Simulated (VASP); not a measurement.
# Zr (P6_3/mmc) in VASP: relaxation of cell and atoms with PBE

Aim: the relaxation of cell and atoms of Zr with PBE.

Program: VASP 6.6.1. These are calculated values, not measurements. Logs are shortened: lines on timing, memory, paths and dates and some standing lists are left out, and cuts for length are marked.

### 1 The cell of the first run

Symmetry: P6_3/mmc, No. 194, hexagonal system. Conventional cell: a = 3.232 Å, b = 3.232 Å, c = 5.147 Å, α = 90.00°, β = 90.00°, γ = 120.00°. Within 4.2 Å of Zr (site symmetry -6m2) lie 12 Zr at 3.18 to 3.23 Å.

### 2 Relaxation of cell and atoms, PBE, target pressure 8 GPa, at which the enthalpy is minimised

File INCAR:

```
SYSTEM = Zr
PREC = Accurate ; ENCUT = 500
EDIFF = 1E-7 ; ISMEAR = -1
SIGMA = 0.1 ; LREAL = .FALSE.
LASPH = .TRUE. ; NELM = 120
ALGO = Normal ; ISIF = 3
LWAVE = .FALSE. ; LCHARG = .FALSE.
GGA = PE ; IBRION = 2
NSW = 80 ; EDIFFG = -0.01
PSTRESS = 80.0 ; GGA_COMPAT = .FALSE.
NELMIN = 4
```

File KPOINTS:

```
Automatic mesh
0
G
  12 12 7
  0 0 0
```

File POSCAR:

```
Zr
1.0
    3.2320000000      0.0000000000      0.0000000000
   -1.6160000000      2.7989940000      0.0000000000
    0.0000000000      0.0000000000      5.1470000000
Zr
2
Direct
    0.3333333333      0.6666666667      0.2500000000
    0.6666666667      0.3333333333      0.7500000000
```

Potentials or basis: VASP PAW PBE potentials, release 64 (Zr_sv).

Started as:

```console
> cat potpaw_PBE.64/Zr_sv/POTCAR > POTCAR
> mpirun -np 1 vasp_std > vasp.out
```

OUTCAR:

```text
SYSTEM = Zr
   PREC = Accurate
   ENCUT = 500
   EDIFF = 1E-7
   ISMEAR = -1
   LREAL = .FALSE.
   LASPH = .TRUE.
   NELM = 120
   ISIF = 3
   GGA = PE
   IBRION = 2
   NSW = 80
   EDIFFG = -0.01
   PSTRESS = 80.0
   NELMIN = 4

 ion  position               nearest neighbor table
   1  0.333  0.667  0.250-   2 3.18   2 3.18   2 3.18   2 3.18   2 3.18   2 3.18
   2  0.667  0.333  0.750-   1 3.18   1 3.18   1 3.18   1 3.18   1 3.18   1 3.18

  LATTYP: Found a hexagonal cell.
 ALAT       =     3.2320000000
 C/A-ratio  =     1.5925123762

  Lattice vectors:

 A1 = (   3.2320000000,   0.0000000000,   0.0000000000)
 A2 = (  -1.6160000000,   2.7989940000,   0.0000000000)
 A3 = (   0.0000000000,   0.0000000000,   5.1470000000)

Analysis of symmetry for initial positions (statically):
=====================================================================
 Subroutine PRICEL returns:
 Original cell was already a primitive cell.

 Routine SETGRP: Setting up the symmetry group for a
 hexagonal supercell.

 Subroutine GETGRP returns: Found 24 space group operations
 (whereof 12 operations were pure point group operations)
 out of a pool of 24 trial point group operations.

The static configuration has the point symmetry D_3d.
 The point group associated with its full space group is D_6h.

Analysis of symmetry for dynamics (positions and initial velocities):
=====================================================================
 Subroutine PRICEL returns:
 Original cell was already a primitive cell.

 Routine SETGRP: Setting up the symmetry group for a
 hexagonal supercell.

 Subroutine GETGRP returns: Found 24 space group operations
 (whereof 12 operations were pure point group operations)
 out of a pool of 24 trial point group operations.

The dynamic configuration has the point symmetry D_3d.
 The point group associated with its full space group is D_6h.

 Subroutine INISYM returns: Found 24 space group operations
 (whereof 12 operations are pure point group operations),
 and found     1 'primitive' translations

----------------------------------------------------------------------------------------

                                     Primitive cell

  volume of cell :      46.5616

  direct lattice vectors                    reciprocal lattice vectors
     3.232000000  0.000000000  0.000000000     0.309405941  0.178635610  0.000000000
    -1.616000000  2.798994000  0.000000000     0.000000000  0.357271220  0.000000000
     0.000000000  0.000000000  5.147000000     0.000000000  0.000000000  0.194287935

  length of vectors
     3.232000000  3.231999909  5.147000000     0.357271210  0.357271220  0.194287935

  position of ions in fractional coordinates (direct lattice)
     0.333333333  0.666666667  0.250000000
     0.666666667  0.333333333  0.750000000

  ion indices of the primitive-cell ions
   primitive index   ion index
                 1           1
                 2           2

----------------------------------------------------------------------------------------

 KPOINTS: Automatic mesh

Automatic generation of k-mesh.
 Grid dimensions read from file:
 generate k-points for:   12   12    7

 Generating k-lattice:

  Cartesian coordinates                     Fractional coordinates (reciprocal lattice)
     0.025783828  0.014886301  0.000000000     0.083333333  0.000000000  0.000000000
     0.000000000  0.029772602  0.000000000     0.000000000  0.083333333  0.000000000
     0.000000000  0.000000000  0.027755419     0.000000000  0.000000000  0.142857143

  Length of vectors
     0.029772601  0.029772602  0.027755419

  Shift w.r.t. Gamma in fractional coordinates (k-lattice)
     0.000000000  0.000000000  0.000000000

 Subroutine IBZKPT returns following result:
 ===========================================

 Found     76 irreducible k-points:

 Following reciprocal coordinates:
            Coordinates               Weight
  0.000000  0.000000  0.000000      1.000000
  0.083333 -0.000000  0.000000      6.000000
  0.166667 -0.000000  0.000000      6.000000
  0.250000 -0.000000  0.000000      6.000000
  0.333333  0.000000  0.000000      6.000000
  0.416667 -0.000000  0.000000      6.000000
[... 16 lines left out ...]
  0.250000 -0.000000  0.142857     12.000000
  0.333333  0.000000  0.142857     12.000000
 [... further k-points ...]
   k-points           NKPTS =     76   k-points in BZ     NKDIM =     76   number of bands    NBANDS=     16
   number of dos      NEDOS =    301   number of ions     NIONS =      2
   total plane-waves  NPLWV =  23040
   dimension x,y,z NGX =    24 NGY =   24 NGZ =   40
   dimension x,y,z NGXF=    48 NGYF=   48 NGZF=   80
   ions per type =               2
   NGX,Y,Z   is equivalent  to a cutoff of  12.34, 12.34, 12.92 a.u.
   NGXF,Y,Z  is equivalent  to a cutoff of  24.69, 24.69, 25.84 a.u.
 SYSTEM =  Zr
   PREC   = accura    normal or accurate (medium, high low for compatibility)
   ISTART =      0    job   : 0-new  1-cont  2-samecut
   ICHARG =      2    charge: 1-file 2-atom 10-const
   ISPIN  =      1    spin polarized calculation?
   LNONCOLLINEAR =      F non collinear calculations
   LSORBIT =      F    spin-orbit coupling
   LASPH  =      T    aspherical Exc in radial PAW
   ENCUT  =  500.0 eV  36.75 Ry    6.06 a.u.   5.89  5.89  9.38*2*pi/ulx,y,z
   NELM   =    120;   NELMIN=  4; NELMDL= -5     # of ELM steps
   EDIFF  = 0.1E-06   stopping-criterion for ELM
   LREAL  =      F    real-space projection
   EDIFFG = -.1E-01   stopping-criterion for IOM
   NSW    =     80    number of steps for IOM
   IBRION =      2    ionic relax: 0-MD 1-quasi-New 2-CG
   NFREE  =      1    steps in history (QN), initial steepest desc. (CG)
   ISIF   =      3    stress and relaxation
   ISYM   =      2    0-nonsym 1-usesym 2-fastsym
   POTIM  = 0.5000    time-step for ionic-motion
   TEBEG  =    0.0;   TEEND  =   0.0 temperature during run
   PSTRESS=   80.0 pullay stress
   NELECT =      24.0000    total number of electrons
   NUPDOWN=      -1.0000    fix difference up-down
   EMIN   =  10.00;   EMAX   =-10.00  energy-range for DOS
   EFERMI =   0.00;   METHOD = LEGACY
   ISMEAR =    -1;   SIGMA  =   0.10  broadening in eV -4-tet -1-fermi 0-gaus
   EFERMI_NEDOS =   21; number of points for ismear=-14 and -15
   IALGO  =     38    algorithm
   IMIX   =      4    mixing-type and parameters
     AMIX     =   0.40;   BMIX     =  1.00
     AMIX_MAG =   1.60;   BMIX_MAG =  1.00
  volume/ion in A,a.u.               =      23.28       157.11
  Fermi-wavevector in a.u.,A,eV,Ry     =   1.312611  2.480475 23.442130  1.722948
  Thomas-Fermi vector in A             =   2.442991
   LORBIT       =      0    0 simple, 1 ext, 2 COOP (PROOUT), +10 PAW based schemes
   GGA     = PE    functional components
   LHFCALC =     F    Hartree Fock is set to
   AEXX    =    0.0000 exact exchange contribution
   IVDW    =     0    specifies the selected vdW correction
   LEPSILON=     F    determine dielectric tensor
   LRPA    =     F    only Hartree local field effects (RPA)
 conjugate gradient relaxation of ions
 non-spin polarized calculation
  energy-cutoff  :      500.00
  volume of cell :       46.56
 maximum number of plane-waves:      1200
 NGX is ok and might be reduce to    24

--------------------------------------- Ionic step        1  -------------------------------------------

 number of electron      24.0000000 magnetization

 Free energy of the ion-electron system (eV)
  ---------------------------------------------------
  ext. energy  EPLUGINS =         0.00000000
  ---------------------------------------------------
  free energy    TOTEN  =       -17.07324774 eV

  energy without entropy =      -17.00162259  energy(sigma->0) =      -17.03743516

------------------------ aborting loop because EDIFF is reached ----------------------------------------

  FORCE on cell =-STRESS in cart. coord.  units (eV):
  Direction    XX          YY          ZZ          XY          YZ          ZX
  --------------------------------------------------------------------------------------
  -------------------------------------------------------------------------------------
  Total        0.1050800      0.1050799      0.2939993      0.0000000      0.0000000      0.0000000
  in kB        3.6157882      3.6157879     10.1164782      0.0000000      0.0000000      0.0000000
  external PRESSURE =     -74.2173152 kB  Pullay stress =      80.0000000 kB
[... 25 lines left out ...]
--------------------------------------- Ionic step        2  -------------------------------------------

 number of electron      24.0000000 magnetization

 E-fermi :  10.8818     XC(G=0): -11.8319

 val. band max:       10.8721532305   @ k =   0.0833   0.0833   0.2857
 cond. band min:      10.8845285087   @ k =   0.4167  -0.0000   0.0000
 fundamental gap:      0.0123752782
 Fermi energy:        10.8817765546

 k-point     1 :       0.0000    0.0000    0.0000
  band No.  band energies     occupation
      1     -37.6828      2.00000
      2     -37.3921      2.00000
      3     -16.5314      2.00000
      4     -15.1236      2.00000
      5     -15.1236      2.00000
      6     -14.9037      2.00000
[... 433 lines left out ...]
      3     -16.1763      2.00000
      4     -15.8916      2.00000
      5     -15.7724      2.00000
      6     -15.3718      2.00000
[... 8 lines left out ...]
     15      12.4143      0.00000
     16      14.9640      0.00000

 [... further k-points ...]

------------------------ aborting loop because EDIFF is reached ----------------------------------------

  FORCE on cell =-STRESS in cart. coord.  units (eV):
  Direction    XX          YY          ZZ          XY          YZ          ZX
  --------------------------------------------------------------------------------------
  -------------------------------------------------------------------------------------
  Total        4.7717339      4.7717335      5.3980009      0.0000000     -0.0000000      0.0000000
  in kB      192.7408859    192.7408714    218.0371959      0.0000000     -0.0000000      0.0000000
  external PRESSURE =     121.1729844 kB  Pullay stress =      80.0000000 kB
[... 253 lines left out ...]
--------------------------------------- Ionic step        9  -------------------------------------------

 number of electron      23.9999999 magnetization

 Free energy of the ion-electron system (eV)
  ---------------------------------------------------
  ext. energy  EPLUGINS =         0.00000000
  ---------------------------------------------------
  free energy    TOTEN  =       -16.99235881 eV

  energy without entropy =      -16.92218048  energy(sigma->0) =      -16.95726965

 E-fermi :   9.7764     XC(G=0): -11.4074

 val. band max:        9.7757203390   @ k =   0.1667  -0.0000   0.2857
 cond. band min:       9.7814989003   @ k =   0.0000   0.0000   0.4286
 fundamental gap:      0.0057785613
 Fermi energy:         9.7763760709

 k-point     1 :       0.0000    0.0000    0.0000
  band No.  band energies     occupation
      1     -38.8948      2.00000
      2     -38.6987      2.00000
      3     -17.5337      2.00000
      4     -16.4557      2.00000
      5     -16.4557      2.00000
      6     -16.3087      2.00000
[... 433 lines left out ...]
      3     -17.2628      2.00000
      4     -17.0526      2.00000
      5     -16.9671      2.00000
      6     -16.6466      2.00000
[... 8 lines left out ...]
     15      11.0846      0.00000
     16      13.5791      0.00000

 [... further k-points ...]

------------------------ aborting loop because EDIFF is reached ----------------------------------------

  FORCE on cell =-STRESS in cart. coord.  units (eV):
  Direction    XX          YY          ZZ          XY          YZ          ZX
  --------------------------------------------------------------------------------------
  -------------------------------------------------------------------------------------
  Total        2.1673024      2.1673022      2.1629871      0.0000000      0.0000000      0.0000000
  in kB       80.0499876     80.0499803     79.8905996      0.0000000      0.0000000      0.0000000
  external PRESSURE =      -0.0031442 kB  Pullay stress =      80.0000000 kB
[... 21 lines left out ...]
  energy  without entropy=      -16.9221804804  energy(sigma->0) =      -16.95726965

  enthalpy is  TOTEN    =       -14.8264098167 eV   P V=        2.1659489967

 reached required accuracy - stopping structural energy minimisation
```

It took 3.6 min on 1 thread of Intel Xeon 8481C, shared host; peak memory 0.19 GiB.

What came out:

```
Free energy                                                : -16.9924 eV
Relaxed volume                                             : 21.69 Å³/atom
Relaxed cell                                               : a = 3.141 Å, b = 3.141 Å, c = 5.075 Å, α = 90.00°, β = 90.00°, γ = 120.00°
Space group after relaxing (to 0.1 Å)                      : P6_3/mmc (No. 194)
Energy change on relaxing (the run minimises the enthalpy) : +40.4 meV/atom
Ionic steps                                                : 9
Pressure after relaxing                                    : 8.0 GPa
Band gap on the k mesh                                     : zero (bands 12 and 13 overlap by 1.14 eV)
```

Step by step:
```csv
step,energy change (eV),largest force (eV/Å),pressure (GPa),volume (Å³)
1,0.0000,0.0000,0.58,46.56
2,0.4003,0.0000,20.12,39.67
3,0.0776,0.0000,7.85,43.47
4,0.0806,0.0000,8.01,43.41
5,0.0837,0.0000,8.18,43.35
6,0.0835,0.0000,8.17,43.33
7,0.0839,0.0000,8.16,43.32
8,0.0768,0.0000,7.78,43.46
9,0.0809,0.0000,8.00,43.38
```

Final structure:
```
Zr
1.0
     3.14149    0.00000    0.00000
    -1.57074    2.72061    0.00000
     0.00000    0.00000    5.07537
Zr
2
Direct
  0.33333 0.66667 0.25000
  0.66667 0.33333 0.75000
```

Levels at points of the mesh, in eV from the Fermi level:
```
           k point  band 10  band 11  band 12  band 13  band 14  band 15
(0.00, 0.00, 0.00)    -3.20     0.93     0.93     0.94     1.38     1.65
(0.50, 0.00, 0.00)    -2.58    -2.35     0.03     0.64     0.82     1.55
```

Caveat: the cell is relaxed towards a set pressure, so the run minimises the enthalpy, not the energy.
